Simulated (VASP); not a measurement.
# Al16H in VASP: notebook

Al16H is run at these levels: LDA; tasks: single point.

All numbers are computed with VASP 6.6.1; they aren't measurements. Logs are shortened: lines on timing, memory, paths and dates and some standing lists are left out, and cuts for length are marked.

### Step 1. The cell of the first run

The cell holds a slab with vacuum, 17 atoms: a = 8.100 Å, b = 5.728 Å, c = 17.296 Å, α = 90.00°, β = 90.00°, γ = 90.00°.

### Step 2. Single point, LDA

INCAR reads:

```
ALGO = Normal
EDIFF = 1E-6
ENCUT = 400
GGA = CA
GGA_COMPAT = F
ISIF = 2
ISMEAR = 0
LASPH = T
LCHARG = T
LELF = T
LREAL = F
LVHAR = T
LWAVE = F
NBANDS = 38
NELM = 120
NELMDL = -8
PREC = Accurate
SIGMA = 0.15
```

KPOINTS reads:

```
k-points
0
Gamma
  3 4 1
```

POSCAR reads:

```
Al16H
1.0
    8.1000000000      0.0000000000      0.0000000000
    0.0000000000      5.7275650000      0.0000000000
    0.0000000000      0.0000000000     17.2956740000
Al H
16 1
Direct
    0.2500000000      0.2499999564      0.0578179260
    0.7500000000      0.2499999564      0.0578179260
    0.2500000000      0.7500000436      0.0578179260
    0.7500000000      0.7500000436      0.0578179260
    0.0000207407      0.0004157089      0.1254704500
    0.5000303704     -0.0003483156      0.1280001577
    0.0000153086      0.5001343503      0.1274406537
    0.5000366667      0.4998066369      0.1290050333
    0.2495216049      0.2500427319      0.2159571232
    0.7505976543      0.2500526838      0.2160100844
    0.2490775309      0.7493062060      0.2159974801
    0.7510445679      0.7492974763      0.2160520024
    0.0000909877     -0.0002355277      0.2833107863
    0.5000183951     -0.0003518074      0.2860600865
    0.0001313580      0.4977420597      0.2893251226
    0.5000111111      0.4997984309      0.2881261522
    0.0010561728      0.5046835784      0.3819207624
```

Potentials or basis: VASP PAW LDA potentials, release 64 (Al, H).

Started as:

```bash
> cat potpaw_LDA.64/Al/POTCAR potpaw_LDA.64/H/POTCAR > POTCAR
> mpirun -np 1 vasp_std > vasp.out
```

OUTCAR:

```text
EDIFF = 1E-6
   ENCUT = 400
   GGA = CA
   ISIF = 2
   ISMEAR = 0
   LASPH = T
   LREAL = F
   NELM = 120
   NELMDL = -8
   PREC = Accurate

 ion  position               nearest neighbor table
   1  0.250  0.250  0.058-   9 2.74   5 2.74   7 2.76   6 2.76   8 2.77   3 2.86   3 2.86
   2  0.750  0.250  0.058-  10 2.74   5 2.74   7 2.76   6 2.76   8 2.77   4 2.86   4 2.86
   3  0.250  0.750  0.058-  11 2.74   5 2.74   7 2.76   6 2.76   8 2.77   1 2.86   1 2.86
   4  0.750  0.750  0.058-  12 2.74   5 2.74   7 2.76   6 2.76   8 2.77   2 2.86   2 2.86
   5  0.000  0.000  0.125-  13 2.73   1 2.74   2 2.74   3 2.74   4 2.74   7 2.86   7 2.87   9 2.93
                            10 2.93  11 2.93  12 2.93
   6  0.500  1.000  0.128-  14 2.73   4 2.76   3 2.76   2 2.76   1 2.76   8 2.86   8 2.86   9 2.91
                            10 2.91  11 2.92  12 2.92
   7  0.000  0.500  0.127-   3 2.76   4 2.76   1 2.76   2 2.76  15 2.80   5 2.86   5 2.87  12 2.91
                            11 2.91  10 2.91   9 2.91
   8  0.500  0.500  0.129-  16 2.75   2 2.77   1 2.77   4 2.77   3 2.77   6 2.86   6 2.86   9 2.90
                            10 2.90  11 2.90  12 2.91
   9  0.250  0.250  0.216-   1 2.74  13 2.74  14 2.76  15 2.78  16 2.78  11 2.86  11 2.87   8 2.90
                             7 2.91   6 2.91   5 2.93
  10  0.751  0.250  0.216-   2 2.74  13 2.74  14 2.76  15 2.78  16 2.78  12 2.86  12 2.87   8 2.90
                             7 2.91   6 2.91   5 2.93
  11  0.249  0.749  0.216-  13 2.74   3 2.74  14 2.77  16 2.78  15 2.78   9 2.86   9 2.87   8 2.90
                             7 2.91   6 2.92   5 2.93
  12  0.751  0.749  0.216-  13 2.74   4 2.74  14 2.77  16 2.78  15 2.78  10 2.86  10 2.87   8 2.91
                             7 2.91   6 2.92   5 2.93
  13  0.000  1.000  0.283-   5 2.73  12 2.74  11 2.74   9 2.74  10 2.74  15 2.85  15 2.88
  14  0.500  1.000  0.286-   6 2.73   9 2.76  10 2.76  11 2.77  12 2.77  16 2.86  16 2.86
  15  0.000  0.498  0.289-  17 1.60   9 2.78  10 2.78  11 2.78  12 2.78   7 2.80  13 2.85  13 2.88

  16  0.500  0.500  0.288-   8 2.75   9 2.78  10 2.78  11 2.78  12 2.78  14 2.86  14 2.86
  17  0.001  0.505  0.382-  15 1.60

  LATTYP: Found a simple orthorhombic cell.
 ALAT       =     5.7275650000
 B/A-ratio  =     1.4142135445
 C/A-ratio  =     3.0197254854

  Lattice vectors:

 A1 = (   0.0000000000,  -5.7275650000,   0.0000000000)
 A2 = (   8.1000000000,   0.0000000000,   0.0000000000)
 A3 = (   0.0000000000,   0.0000000000,  17.2956740000)

Analysis of symmetry for initial positions (statically):
=====================================================================
 Subroutine PRICEL returns:
 Original cell was already a primitive cell.

 Routine SETGRP: Setting up the symmetry group for a
 simple orthorhombic supercell.

 Subroutine GETGRP returns: Found  1 space group operations
 (whereof  1 operations were pure point group operations)
 out of a pool of  8 trial point group operations.
[... 140 lines left out ...]
   EMIN   =  10.00;   EMAX   =-10.00  energy-range for DOS
   EFERMI =   0.00;   METHOD = LEGACY
   ISMEAR =     0;   SIGMA  =   0.15  broadening in eV -4-tet -1-fermi 0-gaus
   EFERMI_NEDOS =   21; number of points for ismear=-14 and -15
   IALGO  =     38    algorithm
   IMIX   =      4    mixing-type and parameters
     AMIX     =   0.40;   BMIX     =  1.00
     AMIX_MAG =   1.60;   BMIX_MAG =  1.00
  volume/ion in A,a.u.               =      47.20       318.52
  Fermi-wavevector in a.u.,A,eV,Ry     =   0.644678  1.218264  5.654709  0.415609
  Thomas-Fermi vector in A             =   1.712085
   LORBIT       =      0    0 simple, 1 ext, 2 COOP (PROOUT), +10 PAW based schemes
   GGA     = CA    functional components
   LHFCALC =     F    Hartree Fock is set to
   AEXX    =    0.0000 exact exchange contribution
   IVDW    =     0    specifies the selected vdW correction
   LEPSILON=     F    determine dielectric tensor
   LRPA    =     F    only Hartree local field effects (RPA)
 non-spin polarized calculation
 Gauss-broadening in eV      SIGMA  =   0.15
  energy-cutoff  :      400.00
  volume of cell :      802.40
 maximum number of plane-waves:     14605
 NGX is ok and might be reduce to    54

 number of electron      49.0000000 magnetization

 Free energy of the ion-electron system (eV)
  ---------------------------------------------------
  ext. energy  EPLUGINS =         0.00000000
  ---------------------------------------------------
  free energy    TOTEN  =       -63.88794234 eV

  energy without entropy =      -63.79512973  energy(sigma->0) =      -63.84153603

 E-fermi :  -0.3566     XC(G=0):  -4.5848

 val. band max:       -0.3885981153   @ k =   0.3333   0.0000   0.0000
 cond. band min:      -0.3396568999   @ k =   0.3333   0.5000   0.0000
 fundamental gap:      0.0489412154
 Fermi energy:        -0.3566313348

 k-point     1 :       0.0000    0.0000    0.0000
  band No.  band energies     occupation
      1     -10.6970      2.00000
      2      -8.5089      2.00000
      3      -8.4923      2.00000
      4      -8.2090      2.00000
      5      -6.3125      2.00000
      6      -6.3013      2.00000
[... 262 lines left out ...]
     35       2.2513      0.00000
     36       2.2712      0.00000
 [bands above 36 left out]

------------------------ aborting loop because EDIFF is reached ----------------------------------------

  FORCE on cell =-STRESS in cart. coord.  units (eV):
  Direction    XX          YY          ZZ          XY          YZ          ZX
  --------------------------------------------------------------------------------------
  -------------------------------------------------------------------------------------
  Total       -6.8515534    -11.1888791      0.0298386     -0.0002406     -0.0078630     -0.0091704
  in kB      -13.6806615    -22.3411038      0.0595794     -0.0004805     -0.0157002     -0.0183108
  external PRESSURE =     -11.9873953 kB  Pullay stress =       0.0000000 kB

 VOLUME and BASIS-vectors are now :
 -----------------------------------------------------------------------------
  energy-cutoff  :      400.00
  volume of cell :      802.40
      direct lattice vectors                 reciprocal lattice vectors
     8.100000000  0.000000000  0.000000000     0.123456790  0.000000000  0.000000000
     0.000000000  5.727565000  0.000000000     0.000000000  0.174594265  0.000000000
     0.000000000  0.000000000 17.295674000     0.000000000  0.000000000  0.057817926

 POSITION                                       TOTAL-FORCE (eV/Angst)
 -----------------------------------------------------------------------------------
      2.02500      1.43189      1.00000         0.050640      0.164215     -0.003271
      6.07500      1.43189      1.00000        -0.049759      0.164020     -0.001517
      2.02500      4.29567      1.00000         0.047736     -0.163391     -0.006340
      6.07500      4.29567      1.00000        -0.046838     -0.163207     -0.004542
      0.00017      0.00238      2.17010        -0.000126     -0.000012     -0.001754
      4.05025      5.72557      2.21385        -0.000060      0.000598     -0.003896
[... 9 lines left out ...]
      4.05009      2.86263      4.98334        -0.000009      0.000424      0.003677
      0.00855      2.89061      6.60558        -0.001983     -0.003007      0.019924
 -----------------------------------------------------------------------------------
    total drift:                                0.000035     -0.000047      0.000074

  FREE ENERGIE OF THE ION-ELECTRON SYSTEM (eV)
  ---------------------------------------------------
  free  energy   TOTEN  =       -63.8879423411 eV

  energy  without entropy=      -63.7951297285  energy(sigma->0) =      -63.84153603
```

OSZICAR:

```text
N       E                     dE             d eps       ncg     rms          rms(c)
DAV:   1     0.139442381789E+03    0.13944E+03   -0.12599E+04   532   0.735E+02
DAV:   2    -0.557645353912E+02   -0.19521E+03   -0.18299E+03   698   0.143E+02
DAV:   3    -0.673627994262E+02   -0.11598E+02   -0.11173E+02   680   0.341E+01
[... 18 lines left out ...]
DAV:  22    -0.638879221320E+02   -0.15446E-03   -0.17977E-05   556   0.824E-03    0.235E-03
DAV:  23    -0.638879331177E+02   -0.10986E-04   -0.59526E-07   518   0.245E-03    0.108E-03
DAV:  24    -0.638879408412E+02   -0.77235E-05   -0.56938E-07   418   0.208E-03    0.349E-04
DAV:  25    -0.638879422546E+02   -0.14134E-05   -0.14210E-07   454   0.133E-03    0.117E-04
DAV:  26    -0.638879423411E+02   -0.86519E-07   -0.23790E-08   338   0.669E-04
   1 F= -.63887942E+02 E0= -.63841536E+02  d E =-.928126E-01
```

Run time: 7.2 min. Hardware: 1 thread of Intel Xeon (Emerald Rapids), shared host; peak memory 0.47 GiB.

Results:

| Quantity | Value |
| --- | --- |
| Free energy | -63.8879 eV |
| Largest force | 0.172 eV/Å |
| Band gap on the k mesh | zero (an odd number of electrons rules out a gap without spin polarisation) |

Forces on the atoms (eV/Å):
```
Al   0.051  0.164 -0.003
Al  -0.050  0.164 -0.002
Al   0.048 -0.163 -0.006
Al  -0.047 -0.163 -0.005
Al   0.000  0.000 -0.002
Al   0.000  0.001 -0.004
Al   0.000 -0.001 -0.001
Al   0.000  0.000 -0.002
Al  -0.001  0.001  0.001
Al   0.001  0.001  0.001
Al   0.000 -0.002  0.001
Al  -0.001 -0.001  0.001
Al   0.000  0.000  0.006
Al   0.000 -0.001  0.008
Al   0.000  0.003 -0.018
Al   0.000  0.000  0.004
H   -0.002 -0.003  0.020
```

Caveat: there is no dipole correction, which matters where the two faces differ.

### Step 3. Single point, LDA

INCAR reads:

```
PREC = Accurate
ENCUT = 400
EDIFF = 1E-6
ISMEAR = 0
SIGMA = 0.15
LREAL = F
LASPH = T
NELM = 120
ALGO = Normal
ISIF = 2
LWAVE = F
LCHARG = T
LELF = T
LVHAR = T
NBANDS = 38
GGA_COMPAT = F
NELMDL = -8
```

KPOINTS reads:

```
regular mesh
0
Gamma
  1 1 1
```

POSCAR is that of step 2.

Potentials or basis: VASP PAW LDA potentials, release 64 (Al, H).

Started as:

```bash
> cat potpaw_LDA.64/Al/POTCAR potpaw_LDA.64/H/POTCAR > POTCAR
> mpirun -np 1 vasp_gam > vasp.out
```

OUTCAR:

```text
PREC = Accurate
   ENCUT = 400
   EDIFF = 1E-6
   ISMEAR = 0
   LREAL = F
   LASPH = T
   NELM = 120
   ISIF = 2
   NELMDL = -8

 ion  position               nearest neighbor table
   1  0.250  0.250  0.058-   9 2.74   5 2.74   7 2.76   6 2.76   8 2.77   3 2.86   3 2.86
   2  0.750  0.250  0.058-  10 2.74   5 2.74   7 2.76   6 2.76   8 2.77   4 2.86   4 2.86
   3  0.250  0.750  0.058-  11 2.74   5 2.74   7 2.76   6 2.76   8 2.77   1 2.86   1 2.86
   4  0.750  0.750  0.058-  12 2.74   5 2.74   7 2.76   6 2.76   8 2.77   2 2.86   2 2.86
   5  0.000  0.000  0.125-  13 2.73   1 2.74   2 2.74   3 2.74   4 2.74   7 2.86   7 2.87   9 2.93
                            10 2.93  11 2.93  12 2.93
   6  0.500  1.000  0.128-  14 2.73   4 2.76   3 2.76   2 2.76   1 2.76   8 2.86   8 2.86   9 2.91
                            10 2.91  11 2.92  12 2.92
   7  0.000  0.500  0.127-   3 2.76   4 2.76   1 2.76   2 2.76  15 2.80   5 2.86   5 2.87  12 2.91
                            11 2.91  10 2.91   9 2.91
   8  0.500  0.500  0.129-  16 2.75   2 2.77   1 2.77   4 2.77   3 2.77   6 2.86   6 2.86   9 2.90
                            10 2.90  11 2.90  12 2.91
   9  0.250  0.250  0.216-   1 2.74  13 2.74  14 2.76  15 2.78  16 2.78  11 2.86  11 2.87   8 2.90
                             7 2.91   6 2.91   5 2.93
[... 219 lines left out ...]
      6      -5.9533      2.00000
[... 28 lines left out ...]
     35       2.1983      0.00000
     36       2.2122      0.00000
 [bands above 36 left out]

------------------------ aborting loop because EDIFF is reached ----------------------------------------

  FORCE on cell =-STRESS in cart. coord.  units (eV):
  Direction    XX          YY          ZZ          XY          YZ          ZX
  --------------------------------------------------------------------------------------
  -------------------------------------------------------------------------------------
  Total       -2.0027432      6.6432705     -7.7189165      0.0004883     -0.0312115      0.0012830
  in kB       -3.9989255     13.2647779    -15.4125461      0.0009749     -0.0623207      0.0025618
  external PRESSURE =      -2.0488979 kB  Pullay stress =       0.0000000 kB

 VOLUME and BASIS-vectors are now :
 -----------------------------------------------------------------------------
  energy-cutoff  :      400.00
  volume of cell :      802.40
      direct lattice vectors                 reciprocal lattice vectors
     8.100000000  0.000000000  0.000000000     0.123456790  0.000000000  0.000000000
     0.000000000  5.727565000  0.000000000     0.000000000  0.174594265  0.000000000
     0.000000000  0.000000000 17.295674000     0.000000000  0.000000000  0.057817926

 POSITION                                       TOTAL-FORCE (eV/Angst)
 -----------------------------------------------------------------------------------
      2.02500      1.43189      1.00000        -0.117195      0.210874      0.545703
      6.07500      1.43189      1.00000         0.117808      0.212453      0.548137
      2.02500      4.29567      1.00000        -0.104054     -0.208030      0.540119
      6.07500      4.29567      1.00000         0.104697     -0.209615      0.542505
      0.00017      0.00238      2.17010        -0.000652      0.004444     -0.371580
      4.05025      5.72557      2.21385        -0.000953     -0.001055      0.103063
[... 9 lines left out ...]
      4.05009      2.86263      4.98334        -0.000123      0.012519     -0.587740
      0.00855      2.89061      6.60558        -0.000833     -0.007223      0.006970
 -----------------------------------------------------------------------------------
    total drift:                                0.000035     -0.000046      0.000086

  FREE ENERGIE OF THE ION-ELECTRON SYSTEM (eV)
  ---------------------------------------------------
  free  energy   TOTEN  =       -66.3035125746 eV

  energy  without entropy=      -66.2116219338  energy(sigma->0) =      -66.25756725
```

OSZICAR:

```text
N       E                     dE             d eps       ncg     rms          rms(c)
DAV:   1     0.182693210582E+03    0.18269E+03   -0.14611E+04    76   0.768E+02
DAV:   2    -0.570845264244E+02   -0.23978E+03   -0.22624E+03    98   0.154E+02
DAV:   3    -0.706207993731E+02   -0.13536E+02   -0.13058E+02    96   0.370E+01
[... 17 lines left out ...]
DAV:  21    -0.663034453726E+02   -0.23223E-03   -0.23133E-05    74   0.817E-03    0.173E-03
DAV:  22    -0.663034931267E+02   -0.47754E-04   -0.30328E-06    80   0.374E-03    0.733E-04
DAV:  23    -0.663035099807E+02   -0.16854E-04   -0.10672E-06    66   0.228E-03    0.320E-04
DAV:  24    -0.663035121442E+02   -0.21635E-05   -0.13538E-07    72   0.122E-03    0.169E-04
DAV:  25    -0.663035125746E+02   -0.43033E-06   -0.52956E-08    58   0.797E-04
   1 F= -.66303513E+02 E0= -.66257567E+02  d E =-.918906E-01
```

stdout:

```text
POSCAR found type information on POSCAR AlH
 POSCAR found :  2 types and      17 ions
 scaLAPACK will be used
 -----------------------------------------------------------------------------
|                                                                             |
|                                                                             |
|     You have a (more or less) 'large supercell' and for larger cells it     |
|     might be more efficient to use real-space projection operators.         |
|     Therefore, try LREAL= Auto in the INCAR file.                           |
|     Mind: For very accurate calculation, you might also keep the            |
|     reciprocal projection scheme (i.e. LREAL=.FALSE.).                      |
|                                                                             |
 -----------------------------------------------------------------------------

 LDA part: xc-table for (Slater(with rela. corr.)+CA(PZ))
 , standard interpolation
 POSCAR, INCAR and KPOINTS ok, starting setup
 FFT: planning ... GRIDC
 FFT: planning ... GRID_SOFT
 FFT: planning ... GRID
 WAVECAR not read
 entering main loop
```

Run time: 44 s. Hardware: 1 thread of Intel Xeon (Emerald Rapids), shared host; peak memory 0.39 GiB.

Results:

```
Free energy            : -66.3035 eV
Largest force          : 0.860 eV/Å
Band gap on the k mesh : zero (an odd number of electrons rules out a gap without spin polarisation)
```

Forces on the atoms (eV/Å):
```
Al  -0.117  0.211  0.546
Al   0.118  0.212  0.548
Al  -0.104 -0.208  0.540
Al   0.105 -0.210  0.543
Al  -0.001  0.004 -0.372
Al  -0.001 -0.001  0.103
Al  -0.001 -0.005 -0.046
Al  -0.001  0.006 -0.425
Al  -0.043 -0.117  0.212
Al   0.044 -0.117  0.212
Al  -0.035  0.112  0.217
Al   0.036  0.112  0.217
Al   0.000 -0.003 -0.303
Al   0.000 -0.009 -0.549
Al   0.001  0.007 -0.860
Al   0.000  0.013 -0.588
H   -0.001 -0.007  0.007
```

Caveat: the k points lie up to 1.10 Å⁻¹ apart, too coarse for converged energies and pressures of a metal; there is no dipole correction, which matters where the two faces differ.

The gap in the log of VASP goes by the Fermi energy; the results here count the filled bands.